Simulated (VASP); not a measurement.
# BN (R3m) in VASP: further runs

Runs on BN. Level: PBEsol. Tasks: relaxation of the atoms.

Program: VASP 6.6.1. These are calculated values, not measurements. Logs are shortened: lines on timing, memory, paths and dates and some standing lists are left out, and cuts for length are marked.

## 1. The cell of the first run

Symmetry: R3m, No. 160, trigonal system. Conventional cell: a = 2.511 Å, b = 2.511 Å, c = 6.260 Å, α = 90.00°, β = 90.00°, γ = 120.00°. B (site symmetry 3m) has 4 N at 1.54 to 1.56 Å within 2.1 Å. Within 2.1 Å of N (site symmetry 3m) lie 4 B at 1.54 to 1.56 Å.

## 2. Relaxation of the atoms, PBEsol (strained cell)

File INCAR:

```
PREC = Accurate
ENCUT = 520
EDIFF = 1E-7
ISMEAR = 0
SIGMA = 0.02
LREAL = False
LASPH = True
NELM = 120
ALGO = Normal
ISIF = 2
LWAVE = False
LCHARG = False
GGA = PS
IBRION = 2
NSW = 60
EDIFFG = -0.002
GGA_COMPAT = False
NELMIN = 4
```

File KPOINTS:

```
regular mesh
0
Gamma
  9 9 9
```

File POSCAR:

```
BN
1.0
    0.0210562510      1.7965665120      1.7965665120
    1.7965665120      0.0210562510      1.7965665120
    1.7965665120      1.7965665120      0.0210562510
B N
1 1
Direct
    0.0001999443      0.0001999443      0.0001999443
    0.2498000557      0.2498000557      0.2498000557
```

Potentials or basis: VASP PAW PBE potentials, release 64 (B, N).

The run is started by

```
$ cat potpaw_PBE.64/B/POTCAR potpaw_PBE.64/N/POTCAR > POTCAR
$ mpirun -np 1 vasp_std > vasp.out
```

OUTCAR:

```text
PREC = Accurate
   ENCUT = 520
   EDIFF = 1E-7
   ISMEAR = 0
   LREAL = False
   LASPH = True
   NELM = 120
   ISIF = 2
   GGA = PS
   IBRION = 2
   NSW = 60
   EDIFFG = -0.002
   NELMIN = 4

 ion  position               nearest neighbor table
   1  0.000  0.000  0.000-   2 1.54   2 1.54   2 1.54   2 1.56
   2  0.250  0.250  0.250-   1 1.54   1 1.54   1 1.54   1 1.56

  LATTYP: Found a trigonal (rhomboedric) cell.
 ALAT       =     2.5408159772
 COS(alpha) =     0.5116851298

  Lattice vectors:

 A1 = (   0.0210562510,   1.7965665120,   1.7965665120)
 A2 = (   1.7965665120,   0.0210562510,   1.7965665120)
 A3 = (   1.7965665120,   1.7965665120,   0.0210562510)

Analysis of symmetry for initial positions (statically):
=====================================================================
 Subroutine PRICEL returns:
 Original cell was already a primitive cell.

 Routine SETGRP: Setting up the symmetry group for a
 trigonal (rhombohedral) supercell.

 Subroutine GETGRP returns: Found  6 space group operations
 (whereof  6 operations were pure point group operations)
 out of a pool of 12 trial point group operations.

The static configuration has the point symmetry C_3v.

Analysis of symmetry for dynamics (positions and initial velocities):
=====================================================================
 Subroutine PRICEL returns:
 Original cell was already a primitive cell.

 Routine SETGRP: Setting up the symmetry group for a
 trigonal (rhombohedral) supercell.

 Subroutine GETGRP returns: Found  6 space group operations
 (whereof  6 operations were pure point group operations)
 out of a pool of 12 trial point group operations.

The dynamic configuration has the point symmetry C_3v.

 Subroutine INISYM returns: Found  6 space group operations
 (whereof  6 operations are pure point group operations),
 and found     1 'primitive' translations

----------------------------------------------------------------------------------------

                                     Primitive cell

  volume of cell :      11.3935

  direct lattice vectors                    reciprocal lattice vectors
     0.021056251  1.796566512  1.796566512    -0.283249840  0.279968532  0.279968532
     1.796566512  0.021056251  1.796566512     0.279968532 -0.283249840  0.279968532
     1.796566512  1.796566512  0.021056251     0.279968532  0.279968532 -0.283249840
[... 92 lines left out ...]
   POTIM  = 0.5000    time-step for ionic-motion
   TEBEG  =    0.0;   TEEND  =   0.0 temperature during run
   PSTRESS=    0.0 pullay stress
   NELECT =       8.0000    total number of electrons
   NUPDOWN=      -1.0000    fix difference up-down
   EMIN   =  10.00;   EMAX   =-10.00  energy-range for DOS
   EFERMI =   0.00;   METHOD = LEGACY
   ISMEAR =     0;   SIGMA  =   0.02  broadening in eV -4-tet -1-fermi 0-gaus
   EFERMI_NEDOS =   21; number of points for ismear=-14 and -15
   IALGO  =     38    algorithm
   IMIX   =      4    mixing-type and parameters
     AMIX     =   0.40;   BMIX     =  1.00
     AMIX_MAG =   1.60;   BMIX_MAG =  1.00
  volume/ion in A,a.u.               =       5.70        38.44
  Fermi-wavevector in a.u.,A,eV,Ry     =   1.455076  2.749695 28.806891  2.117247
  Thomas-Fermi vector in A             =   2.572153
   LORBIT       =      0    0 simple, 1 ext, 2 COOP (PROOUT), +10 PAW based schemes
   GGA     = PS    functional components
   LHFCALC =     F    Hartree Fock is set to
   AEXX    =    0.0000 exact exchange contribution
   IVDW    =     0    specifies the selected vdW correction
   LEPSILON=     F    determine dielectric tensor
   LRPA    =     F    only Hartree local field effects (RPA)
 conjugate gradient relaxation of ions
 non-spin polarized calculation
 Gauss-broadening in eV      SIGMA  =   0.02
  energy-cutoff  :      520.00
  volume of cell :       11.39
 maximum number of plane-waves:       325
   NGX =  9   NGY =  9   NGZ =  9

--------------------------------------- Ionic step        1  -------------------------------------------

 number of electron       7.9999998 magnetization

 Free energy of the ion-electron system (eV)
  ---------------------------------------------------
  ext. energy  EPLUGINS =         0.00000000
  ---------------------------------------------------
  free energy    TOTEN  =       -18.32622825 eV

  energy without entropy =      -18.32622825  energy(sigma->0) =      -18.32622825

------------------------ aborting loop because EDIFF is reached ----------------------------------------

  FORCE on cell =-STRESS in cart. coord.  units (eV):
  Direction    XX          YY          ZZ          XY          YZ          ZX
  --------------------------------------------------------------------------------------
  -------------------------------------------------------------------------------------
  Total        0.8752799      0.8752799      0.8752799     -0.4086757     -0.4086757     -0.4086757
  in kB      123.0836289    123.0836289    123.0836289    -57.4688040    -57.4688040    -57.4688040
  external PRESSURE =     123.0836289 kB  Pullay stress =       0.0000000 kB
[... 59 lines left out ...]
--------------------------------------- Ionic step        3  -------------------------------------------

 number of electron       7.9999998 magnetization

 Free energy of the ion-electron system (eV)
  ---------------------------------------------------
  ext. energy  EPLUGINS =         0.00000000
  ---------------------------------------------------
  free energy    TOTEN  =       -18.32622869 eV

  energy without entropy =      -18.32622869  energy(sigma->0) =      -18.32622869

 E-fermi :   8.0040     XC(G=0): -13.1925

 val. band max:        7.8547345523   @ k =   0.0000   0.0000   0.0000
 cond. band min:      12.2811514130   @ k =   0.4444   0.4444   0.0000
 fundamental gap:      4.4264168607
 Fermi energy:         8.0039924663

 k-point     1 :       0.0000    0.0000    0.0000
  band No.  band energies     occupation
      1     -12.8573      2.00000
      2       7.7263      2.00000
      3       7.8547      2.00000
      4       7.8547      2.00000
      5      16.3662      0.00000
      6      16.8967      0.00000
      7      16.8967      0.00000
      8      18.7443      0.00000
[... 243 lines left out ...]
 k-point    24 :       0.4444    0.4444    0.0000
  band No.  band energies     occupation
      1      -7.3940      2.00000
      2      -0.9083      2.00000
      3       2.6789      2.00000
      4       2.9154      2.00000
      5      12.2812      0.00000
      6      17.2265      0.00000
      7      25.8731      0.00000
      8      25.9141      0.00000

 [... further k-points ...]
[... 5 lines left out ...]
  --------------------------------------------------------------------------------------
  -------------------------------------------------------------------------------------
  Total        0.8749062      0.8749062      0.8749062     -0.4083461     -0.4083461     -0.4083461
  in kB      123.0310672    123.0310672    123.0310672    -57.4224549    -57.4224549    -57.4224549
  external PRESSURE =     123.0310672 kB  Pullay stress =       0.0000000 kB
[... 17 lines left out ...]
  FREE ENERGIE OF THE ION-ELECTRON SYSTEM (eV)
  ---------------------------------------------------
  free  energy   TOTEN  =       -18.3262286944 eV

  energy  without entropy=      -18.3262286944  energy(sigma->0) =      -18.32622869

 reached required accuracy - stopping structural energy minimisation
```

CONTCAR:

```text
BN
   1.00000000000000
     0.0210562510000000    1.7965665120000001    1.7965665120000001
     1.7965665120000001    0.0210562510000000    1.7965665120000001
     1.7965665120000001    1.7965665120000001    0.0210562510000000
  B               N
     1     1
Direct
     0.0002150087337338    0.0002150087337338    0.0002150087337338
     0.2497849912662662    0.2497849912662662    0.2497849912662662

  0.00000000E+00  0.00000000E+00  0.00000000E+00
  0.00000000E+00  0.00000000E+00  0.00000000E+00
```

Run time: 14 s. Hardware: 1 thread of AMD EPYC 7R43 (Zen 3), shared host; peak memory 0.09 GiB.

Results:

| Quantity | Value |
| --- | --- |
| Free energy | -18.3262 eV |
| Energy gained by relaxing | 0.0 meV/atom |
| Ionic steps | 3 |
| Pressure after relaxing | 12.3 GPa |
| Band gap on the k mesh | 4.43 eV (least direct gap 8.51 eV) |

Stress tensor (GPa, compression positive):
```
12.30 -5.74 -5.74
-5.74 12.30 -5.74
-5.74 -5.74 12.30
```

Final structure:
```xyz
2
Lattice="0.0211 1.7966 1.7966 1.7966 0.0211 1.7966 1.7966 1.7966 0.0211" Properties=species:S:1:pos:R:3 pbc="T T T"
B     0.0008    0.0008    0.0008
N     0.9028    0.9028    0.9028
```

Caveat: the cell differs from its parent crystal (strained cell); the PAW data sets were made with another functional, which shifts forces and pressure a little. A k mesh can miss the band edges.

## 3. Relaxation of the atoms, PBEsol (strained cell)

File INCAR:

```
SYSTEM = BN
PREC = Accurate ; ENCUT = 520
EDIFF = 1E-7 ; ISMEAR = 0
SIGMA = 0.02 ; LREAL = .False.
LASPH = .True. ; NELM = 120
ALGO = Normal ; ISIF = 2
LWAVE = .False. ; LCHARG = .False.
GGA = PS ; IBRION = 2
NSW = 60 ; EDIFFG = -0.002
GGA_COMPAT = .False. ; NELMIN = 4
```

File KPOINTS:

```
regular mesh
0
Gamma
  9 9 9
  0 0 0
```

File POSCAR:

```
BN
1.0
    0.0288407758      1.8043510368      1.8043510368
    1.8043510368      0.0288407758      1.8043510368
    1.8043510368      1.8043510368      0.0288407758
B N
1 1
Direct
    0.0000000000      0.0000000000      0.0000000000
    0.2500000000      0.2500000000      0.2500000000
```

Potentials or basis: VASP PAW PBE potentials, release 64 (B, N).

The run is started by

```
$ cat potpaw_PBE.64/B/POTCAR potpaw_PBE.64/N/POTCAR > POTCAR
$ mpirun -np 1 vasp_std > vasp.out
```

It took 15 s on 1 thread of AMD EPYC 7R43 (Zen 3), shared host; peak memory 0.09 GiB.

The run converged. Its results:

| Item | Value |
| --- | --- |
| Free energy | -18.3252 eV |
| Energy gained by relaxing | 0.1 meV/atom |
| Ionic steps | 3 |
| Pressure after relaxing | 9.7 GPa |
| Band gap on the k mesh | 4.40 eV (least direct gap 8.30 eV) |

Stress tensor (GPa, compression positive):
```
 9.67 -7.72 -7.72
-7.72  9.67 -7.72
-7.72 -7.72  9.67
```

The path:
| step | energy change (eV) | largest force (eV/Å) | pressure (GPa) |
| --- | --- | --- | --- |
| 1 | 0.0000 | 0.0745 | 9.73 |
| 2 | 0.0001 | 0.0989 | 9.61 |
| 3 | -0.0001 | 0.0000 | 9.67 |

Final structure:
```yaml
crystal:
  lattice:
    - [0.02884, 1.80435, 1.80435]
    - [1.80435, 0.02884, 1.80435]
    - [1.80435, 1.80435, 0.02884]
  atoms:
    - { symbol: B, position: [0.00025, 0.00025, 0.00025] }
    - { symbol: N, position: [0.24975, 0.24975, 0.24975] }
```

Levels at points of the mesh, in eV from the valence-band top:
```
           k point  band 1  band 2  band 3  band 4  band 5  band 6  band 7  band 8
(0.00, 0.00, 0.00)  -20.65   -0.17    0.00    0.00    8.30    9.06    9.06   10.83
```

Caveat: the cell differs from its parent crystal (strained cell); the PAW data sets were made with another functional, which shifts forces and pressure a little.
